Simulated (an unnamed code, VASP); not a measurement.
# Two plane-wave programs on In2BiP

```
CELL_PARAMETERS angstrom
4.51742 0.00000 0.00000
0.00000 4.51742 0.00000
0.00000 0.00000 12.83554
ATOMIC_POSITIONS crystal
P 0.50000 0.00000 0.10745
P 0.00000 0.50000 0.89255
In 0.50000 0.50000 0.00000
In 0.00000 0.00000 0.78417
In 0.50000 0.50000 0.50000
In 0.00000 0.00000 0.21583
Bi 0.50000 0.00000 0.64166
Bi 0.00000 0.50000 0.35834
```

Alike in both runs: task single point; functional PBE; k mesh 6 × 6 × 2; occupations fermi-dirac, width 0.02 eV; no spin polarisation.

|  | VASP | unnamed code |
| --- | --- | --- |
| version | VASP 6.6.1 | unnamed code |
| potentials or method | VASP PAW PBE potentials, release 64 (P, In_d, Bi_d) | plane waves, PAW |
| plane-wave cutoff (eV) | 520 | 420 |
| valence electrons in the cell | 92 | 92 |

```tsv
	VASP	unnamed code	unnamed code less VASP
pressure (GPa)	0.0	0.0	+0.04
```

Spin-orbit coupling is off throughout.

Cost of the runs:

- unnamed code: 10 s of wall time on 2 threads of an Arm Neoverse V2, started by `dft run input.yaml --threads 2 --pin off --max-ram 3686MiB --backend cpu --events-out ev --progress --plain --runs-dir out`.

Each run was timed once on a host shared with other jobs, which can slow it. A time includes anything else that the run computed. The unnamed code was a development build. These times show the scale of the cost.
